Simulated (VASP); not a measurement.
# AcAs (F-43m) in VASP: single point with PBE

Aim: the single point of AcAs with PBE.

Program: VASP 6.6.1. These are calculated values, not measurements. Logs are shortened: lines on timing, memory, paths and dates and some standing lists are left out, and cuts for length are marked.

## (1) The cell of the first run

Symmetry: F-43m, No. 216, cubic system. The conventional cell has a = 7.227 Å, b = 7.227 Å, c = 7.227 Å, α = 90.00°, β = 90.00°, γ = 90.00°. Ac (site symmetry -43m) has 4 As at 3.13 Å within 4.1 Å. As (site symmetry -43m) has 4 Ac at 3.13 Å within 4.1 Å.

## (2) Single point, PBE

Contents of INCAR:

```
  PREC = Accurate
  ENCUT = 520
  EDIFF = 1E-7
  ISMEAR = 0
  SIGMA = 0.1
  LREAL = F
  LASPH = T
  NELM = 80
  ALGO = Fast
  ISIF = 2
  LWAVE = F
  LCHARG = T
  GGA = PE
  LELF = T
  LVHAR = T
  NBANDS = 15
```

Contents of KPOINTS:

```
Automatic mesh
0
Gamma
  4 4 4
```

Contents of POSCAR:

```
AcAs
1.0
    0.0000000000      3.6137471071      3.6137471071
    3.6137471071      0.0000000000      3.6137471071
    3.6137471071      3.6137471071      0.0000000000
Ac As
1 1
Direct
    0.0000000000      0.0000000000      0.0000000000
    0.2500000000      0.2500000000      0.2500000000
```

Potentials or basis: VASP PAW PBE potentials, release 64 (Ac, As).

Run with:

```bash
$ cat potpaw_PBE.64/Ac/POTCAR potpaw_PBE.64/As/POTCAR > POTCAR
$ mpirun -np 1 vasp_std > vasp.out
```

OUTCAR:

```text
PREC = Accurate
   ENCUT = 520
   EDIFF = 1E-7
   ISMEAR = 0
   LREAL = F
   LASPH = T
   NELM = 80
   ISIF = 2
   GGA = PE

 ion  position               nearest neighbor table
   1  0.000  0.000  0.000-   2 3.13   2 3.13   2 3.13   2 3.13
   2  0.250  0.250  0.250-   1 3.13   1 3.13   1 3.13   1 3.13

  LATTYP: Found a face centered cubic cell.
 ALAT       =     7.2274942142

  Lattice vectors:

 A1 = (   0.0000000000,   3.6137471071,   3.6137471071)
 A2 = (   3.6137471071,   0.0000000000,   3.6137471071)
 A3 = (   3.6137471071,   3.6137471071,   0.0000000000)

Analysis of symmetry for initial positions (statically):
=====================================================================
 Subroutine PRICEL returns:
 Original cell was already a primitive cell.

 Routine SETGRP: Setting up the symmetry group for a
 face centered cubic supercell.

 Subroutine GETGRP returns: Found 24 space group operations
 (whereof 24 operations were pure point group operations)
 out of a pool of 48 trial point group operations.

The static configuration has the point symmetry T_d .

Analysis of symmetry for dynamics (positions and initial velocities):
=====================================================================
 Subroutine PRICEL returns:
 Original cell was already a primitive cell.

 Routine SETGRP: Setting up the symmetry group for a
 face centered cubic supercell.

 Subroutine GETGRP returns: Found 24 space group operations
 (whereof 24 operations were pure point group operations)
 out of a pool of 48 trial point group operations.

The dynamic configuration has the point symmetry T_d .

 Subroutine INISYM returns: Found 24 space group operations
 (whereof 24 operations are pure point group operations),
 and found     1 'primitive' translations

----------------------------------------------------------------------------------------

                                     Primitive cell

  volume of cell :      94.3851

  direct lattice vectors                    reciprocal lattice vectors
     0.000000000  3.613747107  3.613747107    -0.138360540  0.138360540  0.138360540
     3.613747107  0.000000000  3.613747107     0.138360540 -0.138360540  0.138360540
     3.613747107  3.613747107  0.000000000     0.138360540  0.138360540 -0.138360540

  length of vectors
     5.110610170  5.110610170  5.110610170     0.239647484  0.239647484  0.239647484

  position of ions in fractional coordinates (direct lattice)
     0.000000000  0.000000000  0.000000000
     0.250000000  0.250000000  0.250000000

  ion indices of the primitive-cell ions
   primitive index   ion index
                 1           1
                 2           2

----------------------------------------------------------------------------------------

 KPOINTS: Automatic mesh

Automatic generation of k-mesh.
 Grid dimensions read from file:
 generate k-points for:    4    4    4

 Generating k-lattice:

  Cartesian coordinates                     Fractional coordinates (reciprocal lattice)
    -0.034590135  0.034590135  0.034590135     0.250000000  0.000000000  0.000000000
     0.034590135 -0.034590135  0.034590135     0.000000000  0.250000000  0.000000000
     0.034590135  0.034590135 -0.034590135     0.000000000  0.000000000  0.250000000

  Length of vectors
     0.059911871  0.059911871  0.059911871

  Shift w.r.t. Gamma in fractional coordinates (k-lattice)
     0.000000000  0.000000000  0.000000000

 Subroutine IBZKPT returns following result:
 ===========================================

 Found      8 irreducible k-points:

 Following reciprocal coordinates:
            Coordinates               Weight
  0.000000  0.000000  0.000000      1.000000
  0.250000  0.000000  0.000000      8.000000
  0.500000  0.000000  0.000000      4.000000
  0.250000  0.250000  0.000000      6.000000
  0.500000  0.250000  0.000000     24.000000
 -0.250000  0.250000  0.000000     12.000000
  0.500000  0.500000  0.000000      3.000000
 -0.250000  0.500000  0.250000      6.000000
   k-points           NKPTS =      8   k-points in BZ     NKDIM =      8   number of bands    NBANDS=     15
   number of dos      NEDOS =    301   number of ions     NIONS =      2
   total plane-waves  NPLWV =  64000
   dimension x,y,z NGX =    40 NGY =   40 NGZ =   40
   dimension x,y,z NGXF=    80 NGYF=   80 NGZF=   80
   ions per type =               1   1
   NGX,Y,Z   is equivalent  to a cutoff of  13.01, 13.01, 13.01 a.u.
   NGXF,Y,Z  is equivalent  to a cutoff of  26.02, 26.02, 26.02 a.u.
 SYSTEM =  unknown system
   PREC   = accura    normal or accurate (medium, high low for compatibility)
   ISTART =      0    job   : 0-new  1-cont  2-samecut
   ICHARG =      2    charge: 1-file 2-atom 10-const
   ISPIN  =      1    spin polarized calculation?
   LNONCOLLINEAR =      F non collinear calculations
   LSORBIT =      F    spin-orbit coupling
   LASPH  =      T    aspherical Exc in radial PAW
   ENCUT  =  520.0 eV  38.22 Ry    6.18 a.u.   9.50  9.50  9.50*2*pi/ulx,y,z
   NELM   =     80;   NELMIN=  2; NELMDL= -5     # of ELM steps
   EDIFF  = 0.1E-06   stopping-criterion for ELM
   LREAL  =      F    real-space projection
   EDIFFG = 0.1E-05   stopping-criterion for IOM
   NSW    =      0    number of steps for IOM
   IBRION =     -1    ionic relax: 0-MD 1-quasi-New 2-CG
   NFREE  =      0    steps in history (QN), initial steepest desc. (CG)
   ISIF   =      2    stress and relaxation
   ISYM   =      2    0-nonsym 1-usesym 2-fastsym
   POTIM  = 0.5000    time-step for ionic-motion
   TEBEG  =    0.0;   TEEND  =   0.0 temperature during run
   PSTRESS=    0.0 pullay stress
   NELECT =      16.0000    total number of electrons
   NUPDOWN=      -1.0000    fix difference up-down
   EMIN   =  10.00;   EMAX   =-10.00  energy-range for DOS
   EFERMI =   0.00;   METHOD = LEGACY
   ISMEAR =     0;   SIGMA  =   0.10  broadening in eV -4-tet -1-fermi 0-gaus
   EFERMI_NEDOS =   21; number of points for ismear=-14 and -15
   IALGO  =     68    algorithm
   IMIX   =      4    mixing-type and parameters
     AMIX     =   0.40;   BMIX     =  1.00
     AMIX_MAG =   1.60;   BMIX_MAG =  1.00
  volume/ion in A,a.u.               =      47.19       318.47
  Fermi-wavevector in a.u.,A,eV,Ry     =   0.906039  1.712166 11.169122  0.820907
  Thomas-Fermi vector in A             =   2.029679
   LORBIT       =      0    0 simple, 1 ext, 2 COOP (PROOUT), +10 PAW based schemes
   GGA     = PE    functional components
   LHFCALC =     F    Hartree Fock is set to
   AEXX    =    0.0000 exact exchange contribution
   IVDW    =     0    specifies the selected vdW correction
   LEPSILON=     F    determine dielectric tensor
   LRPA    =     F    only Hartree local field effects (RPA)
 non-spin polarized calculation
 RMM-DIIS sequential band-by-band and
 Gauss-broadening in eV      SIGMA  =   0.10
  energy-cutoff  :      520.00
  volume of cell :       94.39
 maximum number of plane-waves:      2637
 NGX is ok and might be reduce to    40
   NGX = 19   NGY = 19   NGZ = 19

 number of electron      16.0000000 magnetization

 Free energy of the ion-electron system (eV)
  ---------------------------------------------------
  ext. energy  EPLUGINS =         0.00000000
  ---------------------------------------------------
  free energy    TOTEN  =       -10.74535910 eV

  energy without entropy =      -10.74535910  energy(sigma->0) =      -10.74535910

 E-fermi :   2.6213     XC(G=0):  -7.7372

 val. band max:        2.1367540128   @ k =  -0.2500   0.5000   0.2500
 cond. band min:       3.1813389488   @ k =   0.0000   0.0000   0.0000
 fundamental gap:      1.0445849360
 Fermi energy:         2.6213232773

 k-point     1 :       0.0000    0.0000    0.0000
  band No.  band energies     occupation
      1     -32.7777      2.00000
      2     -12.4355      2.00000
      3     -12.4355      2.00000
      4     -12.4355      2.00000
      5      -6.7865      2.00000
      6       1.1520      2.00000
      7       1.1520      2.00000
      8       1.1520      2.00000
      9       3.1813      0.00000
     10       5.2449      0.00000
     11       5.2449      0.00000
     12       6.7293      0.00000
     13       6.7293      0.00000
     14       6.7293      0.00000
     15       8.0565      0.00000

 k-point     2 :       0.2500    0.0000    0.0000
  band No.  band energies     occupation
      1     -32.7760      2.00000
      2     -12.5536      2.00000
      3     -12.4485      2.00000
      4     -12.4485      2.00000
      5      -6.5448      2.00000
      6       0.7824      2.00000
      7       1.3310      2.00000
      8       1.3310      2.00000
      9       4.5247      0.00000
     10       5.0156      0.00000
     11       5.0156      0.00000
     12       6.5506      0.00000
     13       7.2946      0.00000
     14       7.3586      0.00000
     15       7.3637      0.00000

 k-point     3 :       0.5000    0.0000    0.0000
  band No.  band energies     occupation
      1     -32.7743      2.00000
      2     -12.6638      2.00000
      3     -12.4614      2.00000
      4     -12.4614      2.00000
      5      -6.3223      2.00000
      6       0.8969      2.00000
      7       1.4799      2.00000
      8       1.4799      2.00000
      9       4.9854      0.00000
     10       5.3848      0.00000
     11       5.5321      0.00000
     12       5.5321      0.00000
     13       6.3741      0.00000
     14       6.3741      0.00000
     15       7.6416      0.00000
[... 55 lines left out ...]
 k-point     7 :       0.5000    0.5000    0.0000
  band No.  band energies     occupation
      1     -32.7731      2.00000
      2     -12.6793      2.00000
      3     -12.4989      2.00000
      4     -12.4989      2.00000
      5      -6.1588      2.00000
      6       0.3155      2.00000
      7       2.1196      2.00000
      8       2.1196      2.00000
      9       3.7032      0.00000
     10       4.9935      0.00000
     11       6.2686      0.00000
     12       6.2686      0.00000
     13       6.3669      0.00000
     14       7.1505      0.00000
     15       7.5230      0.00000

 k-point     8 :      -0.2500    0.5000    0.2500
  band No.  band energies     occupation
      1     -32.7731      2.00000
      2     -12.6501      2.00000
      3     -12.5301      2.00000
      4     -12.4998      2.00000
      5      -6.1537      2.00000
      6       0.9359      2.00000
      7       1.2191      2.00000
      8       2.1368      2.00000
      9       3.6503      0.00000
     10       4.9629      0.00000
     11       5.9681      0.00000
     12       6.2700      0.00000
     13       7.4644      0.00000
     14       7.5964      0.00000
     15       7.6736      0.00000

------------------------ aborting loop because EDIFF is reached ----------------------------------------

  FORCE on cell =-STRESS in cart. coord.  units (eV):
  Direction    XX          YY          ZZ          XY          YZ          ZX
  --------------------------------------------------------------------------------------
  -------------------------------------------------------------------------------------
  Total       -1.4399431     -1.4399431     -1.4399431      0.0000000      0.0000000      0.0000000
  in kB      -24.4428951    -24.4428951    -24.4428951      0.0000000      0.0000000      0.0000000
  external PRESSURE =     -24.4428951 kB  Pullay stress =       0.0000000 kB

 VOLUME and BASIS-vectors are now :
 -----------------------------------------------------------------------------
  energy-cutoff  :      520.00
  volume of cell :       94.39
      direct lattice vectors                 reciprocal lattice vectors
     0.000000000  3.613747107  3.613747107    -0.138360540  0.138360540  0.138360540
     3.613747107  0.000000000  3.613747107     0.138360540 -0.138360540  0.138360540
     3.613747107  3.613747107  0.000000000     0.138360540  0.138360540 -0.138360540

 POSITION                                       TOTAL-FORCE (eV/Angst)
 -----------------------------------------------------------------------------------
      0.00000      0.00000      0.00000        -0.000000     -0.000000     -0.000000
      1.80687      1.80687      1.80687         0.000000      0.000000      0.000000
 -----------------------------------------------------------------------------------
    total drift:                                0.000000      0.000000      0.000000

  FREE ENERGIE OF THE ION-ELECTRON SYSTEM (eV)
  ---------------------------------------------------
  free  energy   TOTEN  =       -10.7453590959 eV

  energy  without entropy=      -10.7453590959  energy(sigma->0) =      -10.74535910
```

Wall time 69 s (1 thread of AMD EPYC 7R43 (Zen 3), shared host); peak memory 0.21 GiB.

What came out:

```
Free energy            : -10.7454 eV
Pressure               : -2.4 GPa
Band gap on the k mesh : 1.04 eV (least direct gap 1.51 eV)
```

Caveat: spin-orbit coupling is left out, which moves the levels of the heavy elements. A k mesh can miss the band edges.
